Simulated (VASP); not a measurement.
Set up this calculation in VASP 6.6.1, as the native input.

```
Task                   : single point
Functional             : LDA
Potentials or basis    : VASP PAW LDA potentials, release 64 (Re, Bi_d)
Cutoff                 : 600 eV
k mesh                 : 11 × 11 × 11
Occupations            : fermi-dirac, width 0.1 eV
Spin                   : no spin polarisation
Dipole correction      : no
Further INCAR settings : ALGO = Normal; EDIFF = 1e-06; NBANDS = 18
```

The structure of ReBi (zincblende type) lies in POSCAR:

```
ReBi
1.0
    0.0000000000      2.8897039321      2.8897039321
    2.8897039321      0.0000000000      2.8897039321
    2.8897039321      2.8897039321      0.0000000000
Re Bi
1 1
Direct
    0.0000000000      0.0000000000      0.0000000000
    0.2500000000      0.2500000000      0.2500000000
```

The input as run:

INCAR

```
SYSTEM = ReBi
PREC = Accurate
ENCUT = 600
EDIFF = 1E-6
ISMEAR = -1
SIGMA = 0.1
LREAL = .FALSE.
LASPH = .TRUE.
NELM = 120
ALGO = Normal
ISIF = 2
LWAVE = .FALSE.
LCHARG = .FALSE.
NBANDS = 18
GGA_COMPAT = .FALSE.
```

KPOINTS

```
regular mesh
0
G
  11 11 11
  0 0 0
```

Potentials or basis: VASP PAW LDA potentials, release 64 (Re, Bi_d).

Run with:

```sh
$ cat potpaw_LDA.64/Re/POTCAR potpaw_LDA.64/Bi_d/POTCAR > POTCAR
$ mpirun -np 1 vasp_std > vasp.out
```

Results of the run:

- Pressure: 23.1 GPa

Caveat: the cell stands under pressure.

Run time: 76 s on 1 thread of Intel Xeon 8481C, on a shared host, peak memory 0.21 GiB.
